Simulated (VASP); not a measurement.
Write the native input for VASP 6.6.1 that does the following.

```
Task                   : electric field gradients
Functional             : PBEsol
Potentials or basis    : VASP PAW PBE potentials, release 64 (Os)
Cutoff                 : 520 eV
k mesh                 : 14 × 14 × 14
Occupations            : fermi-dirac, width 0.05 eV
Spin                   : no spin polarisation
Dipole correction      : no
Further INCAR settings : ALGO = Normal; EDIFF = 1e-08; NBANDS = 10
```

The structure of Os lies in POSCAR:

```
Os
1.0
    0.0389000000      1.9644500000      1.9644500000
    1.9644500000      0.0389000000      1.9644500000
    1.9644500000      1.9644500000      0.0389000000
Os
1
Direct
    0.0000000000      0.0000000000      0.0000000000
```

This cell differs from its parent crystal: equal xy, yz and zx shear strains of +2 %.

These files were run (other wordings do the same):

INCAR

```
ALGO = Normal
EDIFF = 1E-8
ENCUT = 520
GGA = PS
GGA_COMPAT = F
ISIF = 2
ISMEAR = -1
LASPH = T
LCHARG = F
LEFG = T
LREAL = F
LWAVE = F
NBANDS = 10
NELM = 120
PREC = Accurate
SIGMA = 0.05
```

KPOINTS

```
k-points
0
Gamma
  14 14 14
```

Potentials or basis: VASP PAW PBE potentials, release 64 (Os).

Run with:

```console
$ cat potpaw_PBE.64/Os/POTCAR > POTCAR
$ mpirun -np 1 vasp_std > vasp.out
```

Results of the run:

The pressure is -19.4 GPa, the band gap on the k mesh is zero (bands 4 and 5 overlap by 3.48 eV) and the largest electric field gradient by atom is Os +63.9 V/Å².

Caveat: the cell differs from its parent crystal (equal xy, yz and zx shear strains of +2 %); the cell stands under tension; without QUAD_EFG the Cq values of the log hold for a quadrupole moment of 1 mb, not for the nuclei; the PAW data sets were made with another functional, which shifts forces and pressure a little; spin-orbit coupling is left out, which moves the levels of the heavy elements.

Wall time 26 s on 1 thread of Intel(R) Xeon(R) Processor (Emerald Rapids) (shared host), peak memory 0.18 GiB.
